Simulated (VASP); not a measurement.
# LaYN2 (P4/nmm) in VASP: single point with PBE

Aim: the single point of LaYN2 with PBE.

All numbers are computed with VASP 6.6.1; they aren't measurements. Logs are shortened: lines on timing, memory, paths and dates and some standing lists are left out, and cuts for length are marked.

## (1) The cell of the first run

Symmetry: P4/nmm, No. 129, tetragonal system. The conventional cell has a = 3.916 Å, b = 3.916 Å, c = 8.639 Å, α = 90.00°, β = 90.00°, γ = 90.00°. La (site symmetry 4mm) has 9 N at 2.38 to 3.08 Å within 3.1 Å. Within 3.4 Å of Y (site symmetry -4m2) lie 4 N at 2.61 Å and 4 Y at 2.77 Å. Within 1.9 Å of N (site symmetry 4mm) lie 1 N at 1.45 Å. Within 1.9 Å of N (site symmetry 4mm) lie 1 N at 1.45 Å.

The cell was generated, and may not be a known phase.

## (2) Single point, PBE

File INCAR:

```
SYSTEM = LaYN2
ALGO = Normal
EDIFF = 1E-6
ENCUT = 1330
GGA = PE
GGA_COMPAT = .FALSE.
ISIF = 2
ISMEAR = 0
LASPH = .TRUE.
LCHARG = .FALSE.
LMAXMIX = 6
LREAL = .FALSE.
LWAVE = .FALSE.
NBANDS = 42
NELM = 200
PREC = Accurate
SIGMA = 0.1
```

File KPOINTS:

```
k-points
0
G
  4 4 2
  0 0 0
```

File POSCAR:

```
LaYN2
1.0
    3.9164476378      0.0000000000      0.0000000000
    0.0000000000      3.9164476378      0.0000000000
    0.0000000000      0.0000000000      8.6391523438
La Y N
2 2 4
Direct
    0.5000000000      0.0000000000      0.6428436807
    0.0000000000      0.5000000000      0.3571563193
    0.5000000000      0.5000000000      0.0000000000
    0.0000000000      0.0000000000      0.0000000000
    0.0000000000      0.5000000000      0.7997393902
    0.5000000000      0.0000000000      0.3677966927
    0.5000000000      0.0000000000      0.2002606098
    0.0000000000      0.5000000000      0.6322033073
```

Potentials or basis: VASP PAW PBE potentials, release 64 (La, Y_sv, N_h).

On the command line:

```
$ cat potpaw_PBE.64/La/POTCAR potpaw_PBE.64/Y_sv/POTCAR potpaw_PBE.64/N_h/POTCAR > POTCAR
$ mpirun -np 1 vasp_std > vasp.out
```

OUTCAR:

```text
SYSTEM = LaYN2
   EDIFF = 1E-6
   ENCUT = 1330
   GGA = PE
   ISIF = 2
   ISMEAR = 0
   LASPH = .TRUE.
   LREAL = .FALSE.
   NELM = 200
   PREC = Accurate

 ion  position               nearest neighbor table
   1  0.500  0.000  0.643-   6 2.38   4 3.65   3 3.65   3 3.65   4 3.65
   2  0.000  0.500  0.357-   8 2.38   4 3.65   3 3.65   4 3.65   3 3.65
   3  0.500  0.500  0.000-   5 2.61   7 2.61   7 2.61   5 2.61   4 2.77   4 2.77   4 2.77   4 2.77
                             2 3.65   1 3.65   2 3.65   1 3.65
   4  0.000  0.000  0.000-   5 2.61   7 2.61   5 2.61   7 2.61   3 2.77   3 2.77   3 2.77   3 2.77
                             1 3.65   2 3.65   2 3.65   1 3.65
   5  0.000  0.500  0.800-   8 1.45   4 2.61   3 2.61   4 2.61   3 2.61
   6  0.500  0.000  0.368-   7 1.45   1 2.38
   7  0.500  0.000  0.200-   6 1.45   4 2.61   3 2.61   3 2.61   4 2.61
   8  0.000  0.500  0.632-   5 1.45   2 2.38

  LATTYP: Found a simple tetragonal cell.
 ALAT       =     3.9164476378
 C/A-ratio  =     2.2058643809

  Lattice vectors:

 A1 = (   3.9164476378,   0.0000000000,   0.0000000000)
 A2 = (   0.0000000000,   3.9164476378,   0.0000000000)
 A3 = (   0.0000000000,   0.0000000000,   8.6391523438)

Analysis of symmetry for initial positions (statically):
=====================================================================
 Subroutine PRICEL returns:
 Original cell was already a primitive cell.

 Routine SETGRP: Setting up the symmetry group for a
 simple tetragonal supercell.

 Subroutine GETGRP returns: Found 16 space group operations
 (whereof  8 operations were pure point group operations)
 out of a pool of 16 trial point group operations.

The static configuration has the point symmetry D_2d.
 The point group associated with its full space group is D_4h.

Analysis of symmetry for dynamics (positions and initial velocities):
=====================================================================
 Subroutine PRICEL returns:
 Original cell was already a primitive cell.

 Routine SETGRP: Setting up the symmetry group for a
 simple tetragonal supercell.

 Subroutine GETGRP returns: Found 16 space group operations
 (whereof  8 operations were pure point group operations)
 out of a pool of 16 trial point group operations.

The dynamic configuration has the point symmetry D_2d.
 The point group associated with its full space group is D_4h.

 Subroutine INISYM returns: Found 16 space group operations
 (whereof  8 operations are pure point group operations),
 and found     1 'primitive' translations

----------------------------------------------------------------------------------------

                                     Primitive cell

  volume of cell :     132.5122

  direct lattice vectors                    reciprocal lattice vectors
     3.916447638  0.000000000  0.000000000     0.255333428  0.000000000  0.000000000
     0.000000000  3.916447638  0.000000000     0.000000000  0.255333428  0.000000000
     0.000000000  0.000000000  8.639152344     0.000000000  0.000000000  0.115752097

  length of vectors
     3.916447638  3.916447638  8.639152344     0.255333428  0.255333428  0.115752097

  position of ions in fractional coordinates (direct lattice)
     0.500000000  0.000000000  0.642843681
     0.000000000  0.500000000  0.357156319
     0.500000000  0.500000000  0.000000000
     0.000000000  0.000000000  0.000000000
     0.000000000  0.500000000  0.799739390
     0.500000000  0.000000000  0.367796693
     0.500000000  0.000000000  0.200260610
     0.000000000  0.500000000  0.632203307

  ion indices of the primitive-cell ions
   primitive index   ion index
                 1           1
                 2           2
                 3           3
                 4           4
                 5           5
                 6           6
                 7           7
                 8           8

----------------------------------------------------------------------------------------

 KPOINTS: k-points

Automatic generation of k-mesh.
 Grid dimensions read from file:
 generate k-points for:    4    4    2

 Generating k-lattice:

  Cartesian coordinates                     Fractional coordinates (reciprocal lattice)
     0.063833357  0.000000000  0.000000000     0.250000000  0.000000000  0.000000000
     0.000000000  0.063833357  0.000000000     0.000000000  0.250000000  0.000000000
     0.000000000  0.000000000  0.057876048     0.000000000  0.000000000  0.500000000

  Length of vectors
     0.063833357  0.063833357  0.057876048

  Shift w.r.t. Gamma in fractional coordinates (k-lattice)
     0.000000000  0.000000000  0.000000000

 Subroutine IBZKPT returns following result:
 ===========================================

 Found     12 irreducible k-points:

 Following reciprocal coordinates:
            Coordinates               Weight
  0.000000  0.000000  0.000000      1.000000
  0.250000  0.000000  0.000000      4.000000
  0.500000  0.000000  0.000000      2.000000
  0.250000  0.250000  0.000000      4.000000
  0.500000  0.250000  0.000000      4.000000
  0.500000  0.500000  0.000000      1.000000
  0.000000  0.000000  0.500000      1.000000
  0.250000  0.000000  0.500000      4.000000
  0.500000  0.000000  0.500000      2.000000
  0.250000  0.250000  0.500000      4.000000
  0.500000  0.250000  0.500000      4.000000
  0.500000  0.500000  0.500000      1.000000
   k-points           NKPTS =     12   k-points in BZ     NKDIM =     12   number of bands    NBANDS=     42
   number of dos      NEDOS =    301   number of ions     NIONS =      8
   total plane-waves  NPLWV = 248832
   dimension x,y,z NGX =    48 NGY =   48 NGZ =  108
   dimension x,y,z NGXF=    96 NGYF=   96 NGZF=  216
   ions per type =               2   2   4
   NGX,Y,Z   is equivalent  to a cutoff of  20.38, 20.38, 20.78 a.u.
   NGXF,Y,Z  is equivalent  to a cutoff of  40.75, 40.75, 41.57 a.u.
 SYSTEM =  LaYN2
   PREC   = accura    normal or accurate (medium, high low for compatibility)
   ISTART =      0    job   : 0-new  1-cont  2-samecut
   ICHARG =      2    charge: 1-file 2-atom 10-const
   ISPIN  =      1    spin polarized calculation?
   LNONCOLLINEAR =      F non collinear calculations
   LSORBIT =      F    spin-orbit coupling
   LASPH  =      T    aspherical Exc in radial PAW
   ENCUT  = 1330.0 eV  97.75 Ry    9.89 a.u.  11.65 11.65 25.69*2*pi/ulx,y,z
   NELM   =    200;   NELMIN=  2; NELMDL= -5     # of ELM steps
   EDIFF  = 0.1E-05   stopping-criterion for ELM
   LREAL  =      F    real-space projection
   EDIFFG = 0.1E-04   stopping-criterion for IOM
   NSW    =      0    number of steps for IOM
   IBRION =     -1    ionic relax: 0-MD 1-quasi-New 2-CG
   NFREE  =      0    steps in history (QN), initial steepest desc. (CG)
   ISIF   =      2    stress and relaxation
   ISYM   =      2    0-nonsym 1-usesym 2-fastsym
   POTIM  = 0.5000    time-step for ionic-motion
   TEBEG  =    0.0;   TEEND  =   0.0 temperature during run
   PSTRESS=    0.0 pullay stress
   NELECT =      64.0000    total number of electrons
   NUPDOWN=      -1.0000    fix difference up-down
   EMIN   =  10.00;   EMAX   =-10.00  energy-range for DOS
   EFERMI =   0.00;   METHOD = LEGACY
   ISMEAR =     0;   SIGMA  =   0.10  broadening in eV -4-tet -1-fermi 0-gaus
   EFERMI_NEDOS =   21; number of points for ismear=-14 and -15
   IALGO  =     38    algorithm
   IMIX   =      4    mixing-type and parameters
     AMIX     =   0.40;   BMIX     =  1.00
     AMIX_MAG =   1.60;   BMIX_MAG =  1.00
  volume/ion in A,a.u.               =      16.56       111.78
  Fermi-wavevector in a.u.,A,eV,Ry     =   1.284447  2.427253 22.446952  1.649804
  Thomas-Fermi vector in A             =   2.416640
   LORBIT       =      0    0 simple, 1 ext, 2 COOP (PROOUT), +10 PAW based schemes
   GGA     = PE    functional components
   LHFCALC =     F    Hartree Fock is set to
   AEXX    =    0.0000 exact exchange contribution
   IVDW    =     0    specifies the selected vdW correction
   LEPSILON=     F    determine dielectric tensor
   LRPA    =     F    only Hartree local field effects (RPA)
 non-spin polarized calculation
 Gauss-broadening in eV      SIGMA  =   0.10
  energy-cutoff  :     1330.00
  volume of cell :      132.51
 maximum number of plane-waves:     14663
 NGX is ok and might be reduce to    48
   NGX = 23   NGY = 23   NGZ = 51

 number of electron      64.0000000 magnetization

 Free energy of the ion-electron system (eV)
  ---------------------------------------------------
  ext. energy  EPLUGINS =         0.00000000
  ---------------------------------------------------
  free energy    TOTEN  =       -59.17394233 eV

  energy without entropy =      -59.12713878  energy(sigma->0) =      -59.15054055

 E-fermi :   8.0478     XC(G=0): -10.9443

 val. band max:        8.0239877590   @ k =   0.5000   0.0000   0.0000
 cond. band min:       8.0599425045   @ k =   0.5000   0.2500   0.5000
 fundamental gap:      0.0359547454
 Fermi energy:         8.0477722887

 k-point     1 :       0.0000    0.0000    0.0000
  band No.  band energies     occupation
      1     -34.4188      2.00000
      2     -33.6606      2.00000
      3     -24.6020      2.00000
      4     -24.4280      2.00000
      5     -15.2765      2.00000
      6     -15.2765      2.00000
[... 34 lines left out ...]
     41      10.5398      0.00000
     42      10.5546      0.00000

 k-point     2 :       0.2500    0.0000    0.0000
  band No.  band energies     occupation
      1     -34.3098      2.00000
      2     -33.7736      2.00000
      3     -24.5521      2.00000
      4     -24.4280      2.00000
      5     -15.0703      2.00000
      6     -15.0091      2.00000
[... 34 lines left out ...]
     41      10.4687      0.00000
     42      10.5674      0.00000

 k-point     3 :       0.5000    0.0000    0.0000
  band No.  band energies     occupation
      1     -34.0437      2.00000
      2     -34.0437      2.00000
      3     -24.4648      2.00000
      4     -24.4648      2.00000
      5     -14.4491      2.00000
      6     -14.4491      2.00000
[... 34 lines left out ...]
     41      10.5553      0.00000
     42      10.5721      0.00000

 k-point     4 :       0.2500    0.2500    0.0000
  band No.  band energies     occupation
      1     -34.2288      2.00000
      2     -33.8491      2.00000
      3     -24.5107      2.00000
      4     -24.4223      2.00000
      5     -15.5322      2.00000
      6     -14.5761      2.00000
[... 304 lines left out ...]
     41      10.5327      0.00000
     42      10.5620      0.00000

 k-point    11 :       0.5000    0.2500    0.5000
  band No.  band energies     occupation
      1     -34.0362      2.00000
      2     -34.0362      2.00000
      3     -24.4428      2.00000
      4     -24.4428      2.00000
      5     -15.3722      2.00000
      6     -15.3722      2.00000
[... 34 lines left out ...]
     41      10.4247      0.00000
     42      10.4747      0.00000

 k-point    12 :       0.5000    0.5000    0.5000
  band No.  band energies     occupation
      1     -34.0287      2.00000
      2     -34.0287      2.00000
      3     -24.4205      2.00000
      4     -24.4205      2.00000
      5     -15.7687      2.00000
      6     -15.7687      2.00000
[... 34 lines left out ...]
     41      10.4668      0.00000
     42      10.4684      0.00000

------------------------ aborting loop because EDIFF is reached ----------------------------------------

  FORCE on cell =-STRESS in cart. coord.  units (eV):
  Direction    XX          YY          ZZ          XY          YZ          ZX
  --------------------------------------------------------------------------------------
  -------------------------------------------------------------------------------------
  Total        0.2034775      0.2034775      0.1372972      0.0000000      0.0000000     -0.0000000
  in kB        2.4602047      2.4602047      1.6600315      0.0000000      0.0000000     -0.0000000
  external PRESSURE =       2.1934803 kB  Pullay stress =       0.0000000 kB

 VOLUME and BASIS-vectors are now :
 -----------------------------------------------------------------------------
  energy-cutoff  :     1330.00
  volume of cell :      132.51
      direct lattice vectors                 reciprocal lattice vectors
     3.916447638  0.000000000  0.000000000     0.255333428  0.000000000  0.000000000
     0.000000000  3.916447638  0.000000000     0.000000000  0.255333428  0.000000000
     0.000000000  0.000000000  8.639152344     0.000000000  0.000000000  0.115752097

 POSITION                                       TOTAL-FORCE (eV/Angst)
 -----------------------------------------------------------------------------------
      1.95822      0.00000      5.55362         0.000000      0.000000     -0.019524
      0.00000      1.95822      3.08553         0.000000      0.000000      0.019524
      1.95822      1.95822      0.00000        -0.000000      0.000000     -0.000000
      0.00000      0.00000      0.00000         0.000000     -0.000000     -0.000000
      0.00000      1.95822      6.90907         0.000000      0.000000      0.009522
      1.95822      0.00000      3.17745        -0.000000      0.000000      0.021059
      1.95822      0.00000      1.73008         0.000000      0.000000     -0.009522
      0.00000      1.95822      5.46170         0.000000      0.000000     -0.021059
 -----------------------------------------------------------------------------------
    total drift:                                0.000000     -0.000000     -0.000000

  FREE ENERGIE OF THE ION-ELECTRON SYSTEM (eV)
  ---------------------------------------------------
  free  energy   TOTEN  =       -59.1739423257 eV

  energy  without entropy=      -59.1271387789  energy(sigma->0) =      -59.15054055
```

Run time: 7.8 min. Hardware: 1 thread of Intel Xeon Platinum 8259CL at 2.50GHz (Skylake/Cascade Lake), shared host; peak memory 0.73 GiB.

Results:

* Free energy: -59.1739 eV
* Pressure: 0.2 GPa
* Largest force: 0.021 eV/Å
* Band gap on the k mesh: zero (bands 32 and 33 overlap by 1.09 eV)

Forces in eV/Å, atoms in the order of the input:
```
La   0.000  0.000 -0.020
La   0.000  0.000  0.020
Y    0.000  0.000  0.000
Y    0.000  0.000  0.000
N    0.000  0.000  0.010
N    0.000  0.000  0.021
N    0.000  0.000 -0.010
N    0.000  0.000 -0.021
```

Caveat: the k points lie up to 0.40 Å⁻¹ apart, too coarse for converged energies and pressures of a metal; spin-orbit coupling is left out, which moves the levels of the heavy elements.

The gap in the log of VASP goes by the Fermi energy; the results here count the filled bands.